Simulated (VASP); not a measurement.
# O (Fmmm) in VASP: a series of runs

The runs below take O through single point, with LDA.

Program: VASP 6.6.1. These are calculated values, not measurements. Logs are shortened: lines on timing, memory, paths and dates and some standing lists are left out, and cuts for length are marked.

### 1 The cell of the first run

The structure is orthorhombic, space group Fmmm (No. 69). The conventional cell has a = 3.210 Å, b = 3.231 Å, c = 7.062 Å, α = 90.00°, β = 90.00°, γ = 90.00°. O (site symmetry mm2) has 1 O at 1.14 Å within 1.5 Å.

### 2 Single point, LDA (9.15 Å³/atom)

Input file INCAR:

```
SYSTEM = O
ALGO = Normal ; EDIFF = 1E-7
ENCUT = 520 ; ISIF = 2
ISMEAR = 0 ; LASPH = .True.
LCHARG = .False. ; LREAL = .False.
LWAVE = .False. ; NBANDS = 13
NELM = 80 ; PREC = Accurate
SIGMA = 0.15
```

Input file KPOINTS:

```
k-points
0
Gamma
  22 22 22
  0 0 0
```

Input file POSCAR:

```
O
1.0
    0.0000000000      1.6152925870      3.5311916127
    1.6048646972      0.0000000000      3.5311916127
    1.6048646972      1.6152925870      0.0000000000
O
2
Direct
    0.0808467867      0.0808467867      0.9191532133
    0.9191532133      0.9191532133      0.0808467867
```

Potentials or basis: VASP PAW LDA potentials, release 64 (O).

Run with:

```console
> cat potpaw_LDA.64/O/POTCAR > POTCAR
> mpirun -np 1 vasp_std > vasp.out
```

OUTCAR:

```text
SYSTEM = O
   EDIFF = 1E-7
   ENCUT = 520
   ISIF = 2
   ISMEAR = 0
   LASPH = .True.
   LREAL = .False.
   NELM = 80
   PREC = Accurate

 ion  position               nearest neighbor table
   1  0.081  0.081  0.919-   2 1.14
   2  0.919  0.919  0.081-   1 1.14

  LATTYP: Found a face centered orthorhombic cell.
 ALAT       =     3.2097293944
 B/A-ratio  =     1.0064976754
 C/A-ratio  =     2.2003048723

  Lattice vectors:

 A1 = (   0.0000000000,   1.6152925870,   3.5311916127)
 A2 = (   1.6048646972,   0.0000000000,   3.5311916127)
 A3 = (   1.6048646972,   1.6152925870,   0.0000000000)

Analysis of symmetry for initial positions (statically):
=====================================================================
 Subroutine PRICEL returns:
 Original cell was already a primitive cell.

 Routine SETGRP: Setting up the symmetry group for a
 face centered orthorhombic supercell.

 Subroutine GETGRP returns: Found  8 space group operations
 (whereof  8 operations were pure point group operations)
 out of a pool of  8 trial point group operations.

The static configuration has the point symmetry D_2h.

Analysis of symmetry for dynamics (positions and initial velocities):
=====================================================================
 Subroutine PRICEL returns:
 Original cell was already a primitive cell.

 Routine SETGRP: Setting up the symmetry group for a
 face centered orthorhombic supercell.

 Subroutine GETGRP returns: Found  8 space group operations
 (whereof  8 operations were pure point group operations)
 out of a pool of  8 trial point group operations.

The dynamic configuration has the point symmetry D_2h.

 Subroutine INISYM returns: Found  8 space group operations
 (whereof  8 operations are pure point group operations),
 and found     1 'primitive' translations

----------------------------------------------------------------------------------------

                                     Primitive cell

  volume of cell :      18.3080

  direct lattice vectors                    reciprocal lattice vectors
     0.000000000  1.615292587  3.531191613    -0.311552744  0.309541444  0.141595262
     1.604864697  0.000000000  3.531191613     0.311552744 -0.309541444  0.141595262
     1.604864697  1.615292587  0.000000000     0.311552744  0.309541444 -0.141595262

  length of vectors
     3.883102413  3.878776212  2.277006991     0.461443643  0.461443643  0.461443643

  position of ions in fractional coordinates (direct lattice)
     0.080846787  0.080846787  0.919153213
     0.919153213  0.919153213  0.080846787

  ion indices of the primitive-cell ions
   primitive index   ion index
                 1           1
                 2           2

----------------------------------------------------------------------------------------

 KPOINTS: k-points

Automatic generation of k-mesh.
 Grid dimensions read from file:
 generate k-points for:   22   22   22

 Generating k-lattice:

  Cartesian coordinates                     Fractional coordinates (reciprocal lattice)
    -0.014161488  0.014070066  0.006436148     0.045454545  0.000000000  0.000000000
     0.014161488 -0.014070066  0.006436148     0.000000000  0.045454545  0.000000000
     0.014161488  0.014070066 -0.006436148     0.000000000  0.000000000  0.045454545

  Length of vectors
     0.020974711  0.020974711  0.020974711

  Shift w.r.t. Gamma in fractional coordinates (k-lattice)
     0.000000000  0.000000000  0.000000000

 Subroutine IBZKPT returns following result:
 ===========================================

 Found   1530 irreducible k-points:

 Following reciprocal coordinates:
            Coordinates               Weight
  0.000000  0.000000  0.000000      1.000000
  0.045455  0.000000  0.000000      8.000000
  0.090909  0.000000  0.000000      8.000000
  0.136364  0.000000  0.000000      8.000000
  0.181818  0.000000  0.000000      8.000000
  0.227273  0.000000  0.000000      8.000000
[... 16 lines left out ...]
  0.500000  0.045455  0.000000      8.000000
 -0.454545  0.045455  0.000000      8.000000
 [... further k-points ...]
   k-points           NKPTS =   1530   k-points in BZ     NKDIM =   1530   number of bands    NBANDS=     13
   number of dos      NEDOS =    301   number of ions     NIONS =      2
   total plane-waves  NPLWV =  16200
   dimension x,y,z NGX =    30 NGY =   30 NGZ =   18
   dimension x,y,z NGXF=    60 NGYF=   60 NGZF=   36
   ions per type =               2
   NGX,Y,Z   is equivalent  to a cutoff of  12.84, 12.86, 13.14 a.u.
   NGXF,Y,Z  is equivalent  to a cutoff of  25.69, 25.72, 26.28 a.u.
 SYSTEM =  O
   PREC   = accura    normal or accurate (medium, high low for compatibility)
   ISTART =      0    job   : 0-new  1-cont  2-samecut
   ICHARG =      2    charge: 1-file 2-atom 10-const
   ISPIN  =      1    spin polarized calculation?
   LNONCOLLINEAR =      F non collinear calculations
   LSORBIT =      F    spin-orbit coupling
   LASPH  =      T    aspherical Exc in radial PAW
   ENCUT  =  520.0 eV  38.22 Ry    6.18 a.u.   7.22  7.21  4.23*2*pi/ulx,y,z
   NELM   =     80;   NELMIN=  2; NELMDL= -5     # of ELM steps
   EDIFF  = 0.1E-06   stopping-criterion for ELM
   LREAL  =      F    real-space projection
   EDIFFG = 0.1E-05   stopping-criterion for IOM
   NSW    =      0    number of steps for IOM
   IBRION =     -1    ionic relax: 0-MD 1-quasi-New 2-CG
   NFREE  =      0    steps in history (QN), initial steepest desc. (CG)
   ISIF   =      2    stress and relaxation
   ISYM   =      2    0-nonsym 1-usesym 2-fastsym
   POTIM  = 0.5000    time-step for ionic-motion
   TEBEG  =    0.0;   TEEND  =   0.0 temperature during run
   PSTRESS=    0.0 pullay stress
   NELECT =      12.0000    total number of electrons
   NUPDOWN=      -1.0000    fix difference up-down
   EMIN   =  10.00;   EMAX   =-10.00  energy-range for DOS
   EFERMI =   0.00;   METHOD = LEGACY
   ISMEAR =     0;   SIGMA  =   0.15  broadening in eV -4-tet -1-fermi 0-gaus
   EFERMI_NEDOS =   21; number of points for ismear=-14 and -15
   IALGO  =     38    algorithm
   IMIX   =      4    mixing-type and parameters
     AMIX     =   0.40;   BMIX     =  1.00
     AMIX_MAG =   1.60;   BMIX_MAG =  1.00
  volume/ion in A,a.u.               =       9.15        61.77
  Fermi-wavevector in a.u.,A,eV,Ry     =   1.422072  2.687327 27.514912  2.022289
  Thomas-Fermi vector in A             =   2.542815
   LORBIT       =      0    0 simple, 1 ext, 2 COOP (PROOUT), +10 PAW based schemes
   GGA     = CA    functional components
   LHFCALC =     F    Hartree Fock is set to
   AEXX    =    0.0000 exact exchange contribution
   IVDW    =     0    specifies the selected vdW correction
   LEPSILON=     F    determine dielectric tensor
   LRPA    =     F    only Hartree local field effects (RPA)
 non-spin polarized calculation
 Gauss-broadening in eV      SIGMA  =   0.15
  energy-cutoff  :      520.00
  volume of cell :       18.31
 maximum number of plane-waves:       504
 NGX is ok and might be reduce to    30

 number of electron      12.0000000 magnetization

 Free energy of the ion-electron system (eV)
  ---------------------------------------------------
  ext. energy  EPLUGINS =         0.00000000
  ---------------------------------------------------
  free energy    TOTEN  =       -10.77535277 eV

  energy without entropy =      -10.76594421  energy(sigma->0) =      -10.77064849

 E-fermi :   2.2995     XC(G=0): -11.2162

 val. band max:        2.2988751263   @ k =   0.4091  -0.3636   0.0455
 cond. band min:       2.3008276638   @ k =  -0.4091   0.3636   0.0455
 fundamental gap:      0.0019525375
 Fermi energy:         2.2994986530

 k-point     1 :       0.0000    0.0000    0.0000
  band No.  band energies     occupation
      1     -27.6992      2.00000
      2     -12.2142      2.00000
      3      -7.9334      2.00000
      4      -3.8671      2.00000
      5      -3.8478      2.00000
      6       3.9269      0.00000
      7       3.9446      0.00000
      8      12.9607      0.00000
      9      15.0528      0.00000
     10      15.1626      0.00000
     11      22.1806      0.00000
     12      22.4586      0.00000
     13      28.3721      0.00000

 k-point     2 :       0.0455    0.0000    0.0000
  band No.  band energies     occupation
      1     -27.6811      2.00000
      2     -12.2006      2.00000
      3      -7.9114      2.00000
      4      -3.9555      2.00000
      5      -3.8472      2.00000
      6       3.8409      0.00000
      7       3.9467      0.00000
      8      13.0369      0.00000
      9      14.8840      0.00000
     10      15.3672      0.00000
     11      22.2585      0.00000
     12      22.5244      0.00000
     13      28.2545      0.00000

 k-point     3 :       0.0909    0.0000    0.0000
  band No.  band energies     occupation
      1     -27.6276      2.00000
      2     -12.1601      2.00000
      3      -7.8506      2.00000
      4      -4.2279      2.00000
      5      -3.8204      2.00000
      6       3.5706      0.00000
      7       3.9759      0.00000
      8      13.2305      0.00000
      9      14.7390      0.00000
     10      15.6459      0.00000
     11      22.4735      0.00000
     12      22.7090      0.00000
     13      27.9281      0.00000
[... 305 lines left out ...]
 k-point    23 :       0.5000    0.0455    0.0000
  band No.  band energies     occupation
      1     -26.7281      2.00000
      2     -11.3468      2.00000
      3      -8.8785      2.00000
      4      -5.6404      2.00000
      5      -3.3858      2.00000
      6      -0.0644      2.00000
      7       4.4495      0.00000
      8      13.0715      0.00000
      9      18.2308      0.00000
     10      18.4267      0.00000
     11      20.2417      0.00000
     12      21.9024      0.00000
     13      30.0886      0.00000

 k-point    24 :      -0.4545    0.0455    0.0000
  band No.  band energies     occupation
      1     -26.7070      2.00000
      2     -11.2888      2.00000
      3      -8.9574      2.00000
      4      -5.6478      2.00000
      5      -3.3738      2.00000
      6      -0.1587      2.00000
      7       4.4557      0.00000
      8      13.1903      0.00000
      9      17.8685      0.00000
     10      18.8359      0.00000
     11      20.7605      0.00000
     12      21.2021      0.00000
     13      29.9942      0.00000

 [... further k-points ...]

------------------------ aborting loop because EDIFF is reached ----------------------------------------

  FORCE on cell =-STRESS in cart. coord.  units (eV):
  Direction    XX          YY          ZZ          XY          YZ          ZX
  --------------------------------------------------------------------------------------
  -------------------------------------------------------------------------------------
  Total        0.0627104      0.0540119      9.0327531      0.0000000      0.0000000      0.0000000
  in kB        5.4879361      4.7267127    790.4780597      0.0000000      0.0000000      0.0000000
  external PRESSURE =     266.8975695 kB  Pullay stress =       0.0000000 kB

 VOLUME and BASIS-vectors are now :
 -----------------------------------------------------------------------------
  energy-cutoff  :      520.00
  volume of cell :       18.31
      direct lattice vectors                 reciprocal lattice vectors
     0.000000000  1.615292587  3.531191613    -0.311552744  0.309541444  0.141595262
     1.604864697  0.000000000  3.531191613     0.311552744 -0.309541444  0.141595262
     1.604864697  1.615292587  0.000000000     0.311552744  0.309541444 -0.141595262

 POSITION                                       TOTAL-FORCE (eV/Angst)
 -----------------------------------------------------------------------------------
      1.60486      1.61529      0.57097         0.000000      0.000000      7.797990
      1.60486      1.61529      6.49141         0.000000      0.000000     -7.797990
 -----------------------------------------------------------------------------------
    total drift:                                0.000000     -0.000000      0.000000

  FREE ENERGIE OF THE ION-ELECTRON SYSTEM (eV)
  ---------------------------------------------------
  free  energy   TOTEN  =       -10.7753527677 eV

  energy  without entropy=      -10.7659442094  energy(sigma->0) =      -10.77064849
```

It took 6.7 min on 1 thread of Intel Xeon 6975P-C (Granite Rapids), shared host; peak memory 0.36 GiB.

Results:

| Quantity | Value |
| --- | --- |
| Free energy | -10.7754 eV |
| Pressure | 26.7 GPa |
| Largest force | 7.798 eV/Å |
| Band gap on the k mesh | zero (bands 6 and 7 overlap by 3.21 eV) |

Forces in eV/Å, atoms in the order of the input:
```
O    0.000  0.000  7.798
O    0.000  0.000 -7.798
```

Levels at points of the mesh, in eV from the Fermi level:
| k point | band 4 | band 5 | band 6 | band 7 | band 8 | band 9 |
| --- | --- | --- | --- | --- | --- | --- |
| (0.00, 0.00, 0.00) | -6.17 | -6.15 | 1.63 | 1.65 | 10.66 | 12.75 |
| (0.50, 0.00, 0.00) | -7.95 | -5.67 | -2.45 | 2.16 | 10.85 | 16.04 |
| (0.50, 0.50, 0.00) | -6.25 | -6.23 | 1.86 | 1.87 | 7.68 | 10.31 |
| (0.50, 0.00, 0.50) | -9.87 | -6.84 | -1.70 | -1.04 | 10.08 | 12.59 |
| (0.00, 0.50, 0.50) | -9.91 | -6.82 | -1.75 | -1.01 | 10.07 | 12.56 |

Caveat: the standard files for N, O and F lose accuracy on very short bonds; spin is off for a triplet molecule; the stress differs along the axes, from 0 to 79 GPa; forces of over 1 eV/Å act on the atoms, so gaps and moduli don't describe the material at rest.

### 3 Single point, LDA (9.15 Å³/atom)

Input file INCAR:

```
PREC     = Accurate       # precision mode
ENCUT    = 520            # plane-wave cutoff, eV
EDIFF    = 1E-7           # SCF threshold, eV
ISMEAR   = 0              # smearing method
SIGMA    = 0.15           # smearing width, eV
LREAL    = False          # projectors in reciprocal space
LASPH    = True           # aspherical terms in the spheres
NELM     = 60             # most SCF steps
ALGO     = Normal         # electronic algorithm
ISIF     = 2              # what is computed and relaxed
LWAVE    = False          # write WAVECAR
LCHARG   = True           # write CHGCAR
GGA      = CA             # functional
LELF     = True           # ELF
LVHAR    = True         
NBANDS   = 13             # bands
```

Input file KPOINTS:

```
Automatic mesh
0
Gamma
  22 22 22
```

Input file POSCAR:

```
O
1.0
    0.0000000000      1.5725887008      3.7255756156
    1.5624364958      0.0000000000      3.7255756156
    1.5624364958      1.5725887008      0.0000000000
O
2
Direct
    0.0808467867      0.0808467867      0.9191532133
    0.9191532133      0.9191532133      0.0808467867
```

Potentials or basis: VASP PAW LDA potentials, release 64 (O).

Run with:

```console
> cat potpaw_LDA.64/O/POTCAR > POTCAR
> mpirun -np 1 vasp_std > vasp.out
```

OUTCAR:

```text
PREC = Accurate
   ENCUT = 520
   EDIFF = 1E-7
   ISMEAR = 0
   LREAL = False
   LASPH = True
   NELM = 60
   ISIF = 2
   GGA = CA

 ion  position               nearest neighbor table
   1  0.081  0.081  0.919-   2 1.20
   2  0.919  0.919  0.081-   1 1.20

  LATTYP: Found a face centered orthorhombic cell.
 ALAT       =     3.1248729916
 B/A-ratio  =     1.0064976753
 C/A-ratio  =     2.3844653051

  Lattice vectors:

[... 567 lines left out ...]
     13      29.9367      0.00000

 [... further k-points ...]

------------------------ aborting loop because EDIFF is reached ----------------------------------------

  FORCE on cell =-STRESS in cart. coord.  units (eV):
  Direction    XX          YY          ZZ          XY          YZ          ZX
  --------------------------------------------------------------------------------------
  -------------------------------------------------------------------------------------
  Total        0.9737467      0.9749242      1.0357411     -0.0000000      0.0000000      0.0000000
  in kB       85.2149237     85.3179747     90.6402032     -0.0000000      0.0000000      0.0000000
  external PRESSURE =      87.0577005 kB  Pullay stress =       0.0000000 kB

 VOLUME and BASIS-vectors are now :
 -----------------------------------------------------------------------------
  energy-cutoff  :      520.00
  volume of cell :       18.31
      direct lattice vectors                 reciprocal lattice vectors
     0.000000000  1.572588701  3.725575616    -0.320013006  0.317947089  0.134207449
     1.562436496  0.000000000  3.725575616     0.320013006 -0.317947089  0.134207449
     1.562436496  1.572588701  0.000000000     0.320013006  0.317947089 -0.134207449

 POSITION                                       TOTAL-FORCE (eV/Angst)
 -----------------------------------------------------------------------------------
      1.56244      1.57259      0.60240         0.000000      0.000000      0.921841
      1.56244      1.57259      6.84875         0.000000      0.000000     -0.921841
 -----------------------------------------------------------------------------------
    total drift:                                0.000000     -0.000000      0.000000

  FREE ENERGIE OF THE ION-ELECTRON SYSTEM (eV)
  ---------------------------------------------------
  free  energy   TOTEN  =       -11.0086937774 eV

  energy  without entropy=      -10.9997815030  energy(sigma->0) =      -11.00423764
```

It took 6.3 min on 1 thread of Intel Xeon 6975P-C (Granite Rapids), shared host; peak memory 0.35 GiB.

Results:

| Quantity | Value |
| --- | --- |
| Free energy | -11.0087 eV |
| Pressure | 8.7 GPa |
| Largest force | 0.922 eV/Å |
| Band gap on the k mesh | zero (bands 6 and 7 overlap by 3.56 eV) |

Forces in eV/Å, atoms in the order of the input:
```
O    0.000  0.000  0.922
O    0.000  0.000 -0.922
```

Caveat: the standard files for N, O and F lose accuracy on very short bonds; spin is off for a triplet molecule; the cell stands under pressure.

(Part 1 of 3 ends here.)
